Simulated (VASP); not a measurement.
# InSb in VASP: notebook

InSb is run at these levels: PBE+D3(BJ); tasks: single point.

Everything below comes from runs of VASP 6.6.1. Logs are shortened: lines on timing, memory, paths and dates and some standing lists are left out, and cuts for length are marked.

## 1. The cell of the first run

The cell holds a slab with vacuum, 4 atoms: a = 4.645 Å, b = 4.645 Å, c = 19.049 Å, α = 90.00°, β = 90.00°, γ = 120.00°.

## 2. Single point, PBE+D3(BJ)

Contents of INCAR:

```
PREC     = Accurate       # precision mode
ENCUT    = 400            # plane-wave cutoff, eV
EDIFF    = 1E-6           # SCF threshold, eV
ISMEAR   = 0              # smearing method
SIGMA    = 0.05           # smearing width, eV
LREAL    = False          # projectors in reciprocal space
LASPH    = True           # aspherical terms in the spheres
NELM     = 120            # most SCF steps
ALGO     = Normal         # electronic algorithm
ISIF     = 2              # what is computed and relaxed
LWAVE    = False          # write WAVECAR
LCHARG   = False          # write CHGCAR
LDIPOL   = True         
IDIPOL   = 3            
DIPOL    = 0.5 0.5 0.416
GGA      = PE             # functional
IVDW     = 12             # dispersion correction
NBANDS   = 26             # bands
GGA_COMPAT= False        
NELMDL   = -8
```

Contents of KPOINTS:

```
regular mesh
0
Gamma
  6 6 1
```

Contents of POSCAR:

```
InSb
1.0
    4.6453220799      0.0000000000      0.0000000000
   -2.3226610400      4.0229669299      0.0000000000
    0.0000000000      0.0000000000     19.0491156800
In Sb
2 2
Direct
    0.3333333333      0.6666666667      0.2768925303
    0.6666666667      0.3333333333      0.5957817607
    0.6666666667      0.3333333333      0.2362314385
    0.3333333333      0.6666666667      0.5551206690
```

Potentials or basis: VASP PAW PBE potentials, release 64 (In_d, Sb).

Started as:

```sh
> cat potpaw_PBE.64/In_d/POTCAR potpaw_PBE.64/Sb/POTCAR > POTCAR
> mpirun -np 1 vasp_std > vasp.out
```

OUTCAR:

```text
PREC = Accurate
   ENCUT = 400
   EDIFF = 1E-6
   ISMEAR = 0
   LREAL = False
   LASPH = True
   NELM = 120
   ISIF = 2
   GGA = PE
   IVDW = 12
   NELMDL = -8
 IVDW          = 12

 ion  position               nearest neighbor table
   1  0.333  0.667  0.277-   3 2.79   3 2.79   3 2.79
   2  0.667  0.333  0.596-   4 2.79   4 2.79   4 2.79
   3  0.667  0.333  0.236-   1 2.79   1 2.79   1 2.79
   4  0.333  0.667  0.555-   2 2.79   2 2.79   2 2.79

  LATTYP: Found a hexagonal cell.
 ALAT       =     4.6453220799
 C/A-ratio  =     4.1007093485

  Lattice vectors:

 A1 = (   4.6453220799,   0.0000000000,   0.0000000000)
 A2 = (  -2.3226610400,   4.0229669299,   0.0000000000)
 A3 = (   0.0000000000,   0.0000000000,  19.0491156800)

Analysis of symmetry for initial positions (statically):
=====================================================================
 Subroutine PRICEL returns:
 Original cell was already a primitive cell.

 Routine SETGRP: Setting up the symmetry group for a
 hexagonal supercell.

 Subroutine GETGRP returns: Found  6 space group operations
 (whereof  6 operations were pure point group operations)
 out of a pool of 24 trial point group operations.

The static configuration has the point symmetry C_3v.

Analysis of symmetry for dynamics (positions and initial velocities):
=====================================================================
 Subroutine PRICEL returns:
 Original cell was already a primitive cell.

 Routine SETGRP: Setting up the symmetry group for a
 hexagonal supercell.

 Subroutine GETGRP returns: Found  6 space group operations
 (whereof  6 operations were pure point group operations)
 out of a pool of 24 trial point group operations.

The dynamic configuration has the point symmetry C_3v.

 Subroutine INISYM returns: Found  6 space group operations
 (whereof  6 operations are pure point group operations),
 and found     1 'primitive' translations

----------------------------------------------------------------------------------------

                                     Primitive cell

  volume of cell :     355.9894

  direct lattice vectors                    reciprocal lattice vectors
     4.645322080  0.000000000  0.000000000     0.215270326  0.124286381  0.000000000
    -2.322661040  4.022966930  0.000000000     0.000000000  0.248572762  0.000000000
     0.000000000  0.000000000 19.049115680     0.000000000  0.000000000  0.052495875

  length of vectors
     4.645322080  4.645322080 19.049115680     0.248572762  0.248572762  0.052495875

  position of ions in fractional coordinates (direct lattice)
     0.333333333  0.666666667  0.276892530
     0.666666667  0.333333333  0.595781761
     0.666666667  0.333333333  0.236231438
     0.333333333  0.666666667  0.555120669

  ion indices of the primitive-cell ions
   primitive index   ion index
                 1           1
                 2           2
                 3           3
                 4           4

----------------------------------------------------------------------------------------

 KPOINTS: regular mesh

Automatic generation of k-mesh.
 Grid dimensions read from file:
 generate k-points for:    6    6    1

 Generating k-lattice:

  Cartesian coordinates                     Fractional coordinates (reciprocal lattice)
     0.035878388  0.020714397  0.000000000     0.166666667  0.000000000  0.000000000
     0.000000000  0.041428794  0.000000000     0.000000000  0.166666667  0.000000000
     0.000000000  0.000000000  0.052495875     0.000000000  0.000000000  1.000000000

  Length of vectors
     0.041428794  0.041428794  0.052495875

  Shift w.r.t. Gamma in fractional coordinates (k-lattice)
     0.000000000  0.000000000  0.000000000

 Subroutine IBZKPT returns following result:
 ===========================================

 Found      7 irreducible k-points:

 Following reciprocal coordinates:
            Coordinates               Weight
  0.000000  0.000000  0.000000      1.000000
  0.166667 -0.000000  0.000000      6.000000
  0.333333  0.000000  0.000000      6.000000
  0.500000  0.000000  0.000000      3.000000
  0.166667  0.166667  0.000000      6.000000
  0.333333  0.166667  0.000000     12.000000
  0.333333  0.333333  0.000000      2.000000
   k-points           NKPTS =      7   k-points in BZ     NKDIM =      7   number of bands    NBANDS=     26
   number of dos      NEDOS =    301   number of ions     NIONS =      4
   total plane-waves  NPLWV = 113400
   dimension x,y,z NGX =    30 NGY =   30 NGZ =  126
   dimension x,y,z NGXF=    60 NGYF=   60 NGZF=  252
   ions per type =               2   2
   NGX,Y,Z   is equivalent  to a cutoff of  10.74, 10.74, 11.00 a.u.
   NGXF,Y,Z  is equivalent  to a cutoff of  21.47, 21.47, 21.99 a.u.
 SYSTEM =  unknown system
   PREC   = accura    normal or accurate (medium, high low for compatibility)
   ISTART =      0    job   : 0-new  1-cont  2-samecut
   ICHARG =      2    charge: 1-file 2-atom 10-const
   ISPIN  =      1    spin polarized calculation?
   LNONCOLLINEAR =      F non collinear calculations
   LSORBIT =      F    spin-orbit coupling
   LASPH  =      T    aspherical Exc in radial PAW
   ENCUT  =  400.0 eV  29.40 Ry    5.42 a.u.   7.58  7.58 31.06*2*pi/ulx,y,z
   NELM   =    120;   NELMIN=  2; NELMDL= -8     # of ELM steps
   EDIFF  = 0.1E-05   stopping-criterion for ELM
   LREAL  =      F    real-space projection
[... 7 lines left out ...]
   TEBEG  =    0.0;   TEEND  =   0.0 temperature during run
   PSTRESS=    0.0 pullay stress
   NELECT =      36.0000    total number of electrons
   NUPDOWN=      -1.0000    fix difference up-down
   EMIN   =  10.00;   EMAX   =-10.00  energy-range for DOS
   EFERMI =   0.00;   METHOD = LEGACY
   ISMEAR =     0;   SIGMA  =   0.05  broadening in eV -4-tet -1-fermi 0-gaus
   EFERMI_NEDOS =   21; number of points for ismear=-14 and -15
   IALGO  =     38    algorithm
   IMIX   =      4    mixing-type and parameters
     AMIX     =   0.40;   BMIX     =  1.00
     AMIX_MAG =   1.60;   BMIX_MAG =  1.00
  volume/ion in A,a.u.               =      89.00       600.58
  Fermi-wavevector in a.u.,A,eV,Ry     =   0.762717  1.441326  7.915011  0.581737
  Thomas-Fermi vector in A             =   1.862240
   LORBIT       =      0    0 simple, 1 ext, 2 COOP (PROOUT), +10 PAW based schemes
   GGA     = PE    functional components
   LHFCALC =     F    Hartree Fock is set to
   AEXX    =    0.0000 exact exchange contribution
   IVDW    =    12    specifies the selected vdW correction
   LEPSILON=     F    determine dielectric tensor
   LRPA    =     F    only Hartree local field effects (RPA)
 non-spin polarized calculation
 Gauss-broadening in eV      SIGMA  =   0.05
  energy-cutoff  :      400.00
  volume of cell :      355.99
 maximum number of plane-waves:      6493
   NGX = 15   NGY = 15   NGZ = 63

 number of electron      36.0000023 magnetization

 dipolmoment           0.000000      0.000000     -0.138604 electrons x Angstroem

 Free energy of the ion-electron system (eV)
  ---------------------------------------------------
  ext. energy  EPLUGINS =         0.00000000
  ---------------------------------------------------
  free energy    TOTEN  =       -12.37674781 eV

  energy without entropy =      -12.37608045  energy(sigma->0) =      -12.37641413

 E-fermi :  -0.8068     XC(G=0):  -4.3234

 val. band max:       -0.8675642157   @ k =   0.0000   0.0000   0.0000
 cond. band min:      -0.7585367821   @ k =   0.0000   0.0000   0.0000
 fundamental gap:      0.1090274336
 Fermi energy:        -0.8068371583

 k-point     1 :       0.0000    0.0000    0.0000
  band No.  band energies     occupation
      1     -15.7317      2.00000
      2     -15.6669      2.00000
      3     -15.6669      2.00000
      4     -15.5906      2.00000
      5     -15.5906      2.00000
      6     -15.0969      2.00000
[... 18 lines left out ...]
     25       3.2507      0.00000
     26       3.2507      0.00000

 k-point     2 :       0.1667   -0.0000    0.0000
  band No.  band energies     occupation
      1     -15.7269      2.00000
      2     -15.6729      2.00000
      3     -15.6661      2.00000
      4     -15.5934      2.00000
      5     -15.5847      2.00000
      6     -15.0922      2.00000
[... 18 lines left out ...]
     25       3.3493      0.00000
     26       3.4641      0.00000

 k-point     3 :       0.3333    0.0000    0.0000
  band No.  band energies     occupation
      1     -15.7192      2.00000
      2     -15.6831      2.00000
      3     -15.6652      2.00000
      4     -15.5988      2.00000
      5     -15.5721      2.00000
      6     -15.0848      2.00000
[... 18 lines left out ...]
     25       4.4392      0.00000
     26       4.5771      0.00000

 k-point     4 :       0.5000    0.0000    0.0000
  band No.  band energies     occupation
      1     -15.7173      2.00000
      2     -15.6863      2.00000
      3     -15.6650      2.00000
      4     -15.6014      2.00000
      5     -15.5654      2.00000
      6     -15.0832      2.00000
[... 18 lines left out ...]
     25       4.8867      0.00000
     26       4.9370      0.00000

 k-point     5 :       0.1667    0.1667    0.0000
  band No.  band energies     occupation
      1     -15.7200      2.00000
      2     -15.6809      2.00000
      3     -15.6659      2.00000
      4     -15.5968      2.00000
      5     -15.5762      2.00000
      6     -15.0854      2.00000
[... 18 lines left out ...]
     25       3.6335      0.00000
     26       4.1993      0.00000

 k-point     6 :       0.3333    0.1667    0.0000
  band No.  band energies     occupation
      1     -15.7137      2.00000
      2     -15.6875      2.00000
      3     -15.6665      2.00000
      4     -15.5998      2.00000
      5     -15.5681      2.00000
      6     -15.0796      2.00000
[... 18 lines left out ...]
     25       4.3041      0.00000
     26       4.6280      0.00000

 k-point     7 :       0.3333    0.3333    0.0000
  band No.  band energies     occupation
      1     -15.7079      2.00000
      2     -15.6913      2.00000
      3     -15.6680      2.00000
      4     -15.5993      2.00000
      5     -15.5678      2.00000
      6     -15.0741      2.00000
[... 18 lines left out ...]
     25       4.3808      0.00000
     26       4.6289      0.00000

------------------------ aborting loop because EDIFF is reached ----------------------------------------

 vacuum level on the upper side and lower side of the slab       (xc-potential included)        -0.826         0.481

 Edisp (eV)   -0.64846

 E8    (eV) :    -0.3181

  FORCE on cell =-STRESS in cart. coord.  units (eV):
  Direction    XX          YY          ZZ          XY          YZ          ZX
  --------------------------------------------------------------------------------------
  -------------------------------------------------------------------------------------
  Total      -0.06757    -0.06757    -0.44798     0.00000     0.00000    -0.00000
  in kB      -0.30410    -0.30410    -2.01620     0.00000     0.00000    -0.00000
  external pressure =       -0.87 kB  Pullay stress =        0.00 kB

 VOLUME and BASIS-vectors are now :
 -----------------------------------------------------------------------------
  energy-cutoff  :      400.00
  volume of cell :      355.99
      direct lattice vectors                 reciprocal lattice vectors
     4.645322080  0.000000000  0.000000000     0.215270326  0.124286381  0.000000000
    -2.322661040  4.022966930  0.000000000     0.000000000  0.248572762  0.000000000
     0.000000000  0.000000000 19.049115680     0.000000000  0.000000000  0.052495875

 POSITION                                       TOTAL-FORCE (eV/Angst)
 -----------------------------------------------------------------------------------
     -0.00000      2.68198      5.27456         0.000000     -0.000000      0.078773
      2.32266      1.34099     11.34912         0.000000      0.000000     -0.019635
      2.32266      1.34099      4.50000        -0.000000      0.000000     -0.005782
     -0.00000      2.68198     10.57456        -0.000000      0.000000     -0.053356
 -----------------------------------------------------------------------------------
    total drift:                                0.000000      0.000000     -0.001335

  FREE ENERGIE OF THE ION-ELECTRON SYSTEM (eV)
  ---------------------------------------------------
  free  energy   TOTEN  =       -13.0252100698 eV

  energy  without entropy=      -13.0245427060  energy(sigma->0) =      -13.02487639

 vacuum level on the upper side and lower side of the slab         2.724         4.089
```

Wall time 97 s (1 thread of Intel Xeon 8481C, shared host); peak memory 0.34 GiB.

What came out:

```
Free energy                : -13.0252 eV
Largest force              : 0.079 eV/Å
Band gap on the k mesh     : 0.11 eV
Dispersion energy per atom : -0.162 eV
```

Forces on the atoms (eV/Å):
```
In   0.000  0.000  0.079
In   0.000  0.000 -0.020
Sb   0.000  0.000 -0.006
Sb   0.000  0.000 -0.053
```

Levels at points of the mesh, in eV from the valence-band top:
```
           k point  band 16  band 17  band 18  band 19  band 20  band 21
(0.00, 0.00, 0.00)    -0.63     0.00     0.00     0.11     0.74     2.12
(0.50, 0.00, 0.00)    -1.18    -1.16    -0.52     0.62     1.30     1.70
```

Caveat: semilocal functionals underestimate gaps, and a narrow one can read as zero; spin-orbit coupling is left out, which moves the levels of the heavy elements.

## 3. Single point, PBE+D3(BJ)

Contents of INCAR:

```
PREC = Accurate ; ENCUT = 400
EDIFF = 1E-6 ; ISMEAR = 0
SIGMA = 0.05 ; LREAL = F
LASPH = T ; NELM = 120
ALGO = Normal ; ISIF = 2
LWAVE = F ; LCHARG = F
LDIPOL = T ; IDIPOL = 3
DIPOL = 0.5 0.5 0.390 ; GGA = PE
IVDW = 12 ; NBANDS = 26
GGA_COMPAT = F ; NELMDL = -8
```

KPOINTS is that of step 2.

Contents of POSCAR:

```
InSb
1.0
    4.6453220799      0.0000000000      0.0000000000
   -2.3226610400      4.0229669299      0.0000000000
    0.0000000000      0.0000000000     19.0491156800
In Sb
2 2
Direct
    0.3333333333      0.6666666667      0.2768925303
    0.6666666667      0.3333333333      0.5432858855
    0.6666666667      0.3333333333      0.2362314385
    0.3333333333      0.6666666667      0.5026247938
```

Potentials or basis: VASP PAW PBE potentials, release 64 (In_d, Sb).

Started as:

```sh
> cat potpaw_PBE.64/In_d/POTCAR potpaw_PBE.64/Sb/POTCAR > POTCAR
> mpirun -np 1 vasp_std > vasp.out
```

Wall time 2.8 min (1 thread of Intel Xeon (Emerald Rapids), shared host); peak memory 0.34 GiB.

It converged, with:

- Free energy: -13.1434 eV
- Largest force: 0.206 eV/Å
- Band gap on the k mesh: 0.05 eV
- Dispersion energy per atom: -0.180 eV

Forces on the atoms (eV/Å):
```
In   0.000  0.000  0.206
In   0.000  0.000 -0.075
Sb   0.000  0.000 -0.026
Sb   0.000  0.000 -0.104
```

Levels at points of the mesh, in eV from the valence-band top:
```tsv
k point	band 14	band 15	band 16	band 17	band 18	band 19	band 20	band 21	band 22	band 23
(0.00, 0.00, 0.00)	-2.22	-0.73	-0.73	0.00	0.00	0.05	0.74	2.00	3.39	3.39
(0.50, 0.00, 0.00)	-4.99	-1.89	-1.38	-1.16	-0.46	0.45	1.41	1.61	2.40	4.43
```

Caveat: semilocal functionals underestimate gaps, and a narrow one can read as zero; spin-orbit coupling is left out, which moves the levels of the heavy elements.
